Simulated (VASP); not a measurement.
Set up this calculation in VASP 6.6.1, as the native input.

```
Task                   : single point
Functional             : PBEsol
Potentials or basis    : VASP PAW PBE potentials, release 64 (Ge_d, Sb, Te)
Cutoff                 : 500 eV
k mesh                 : 4 × 4 × 4
Occupations            : fermi-dirac, width 0.05 eV
Spin                   : no spin polarisation
Dipole correction      : no
Further INCAR settings : ALGO = Normal; EDIFF = 1e-06; NBANDS = 33
```

The structure of GeSb2Te4 lies in POSCAR:

```
GeSb2Te4
1.0
    5.9983495003     -0.5518541591      0.0729029392
   -2.3000150587      6.8984543730     -0.4791644202
   -0.0859533518     -2.1996880573      5.6456080713
Ge Sb Te
1 2 4
Direct
    0.7884765784      0.4599034206      0.2864121028
    0.5579305993      1.0057869416      0.5496118220
    0.2817661435      0.4592189983      0.7962723663
    0.8258966052      0.5175546621      0.8509533796
    0.6303415781      1.0115036001      0.0868717287
    0.3353251498      0.5105416364      0.3336128882
    0.0756298465     -0.0067759380      0.6347341359
```

The input as run:

INCAR

```
SYSTEM = GeSb2Te4
PREC = Accurate ; ENCUT = 500
EDIFF = 1E-6 ; ISMEAR = -1
SIGMA = 0.05 ; LREAL = .False.
LASPH = .True. ; NELM = 120
ALGO = Normal ; ISIF = 2
LWAVE = .False. ; LCHARG = .False.
GGA = PS ; NBANDS = 33
GGA_COMPAT = .False.
```

KPOINTS

```
Automatic mesh
0
Gamma
  4 4 4
  0 0 0
```

Potentials or basis: VASP PAW PBE potentials, release 64 (Ge_d, Sb, Te).

The run is started by

```sh
$ cat potpaw_PBE.64/Ge_d/POTCAR potpaw_PBE.64/Sb/POTCAR potpaw_PBE.64/Te/POTCAR > POTCAR
$ mpirun -np 1 vasp_std > vasp.out
```

It gave:

| Quantity | Value |
| --- | --- |
| Pressure | 0.1 GPa |
| Largest force | 0.037 eV/Å |
| Band gap on the k mesh | 0.25 eV |

Caveat: the PAW data sets were made with another functional, which shifts forces and pressure a little; spin-orbit coupling is left out, which moves the levels of the heavy elements.

It took 4.9 min on 1 thread of Oxide Virtual Turin-like Processor, on a shared host, peak memory 0.44 GiB.
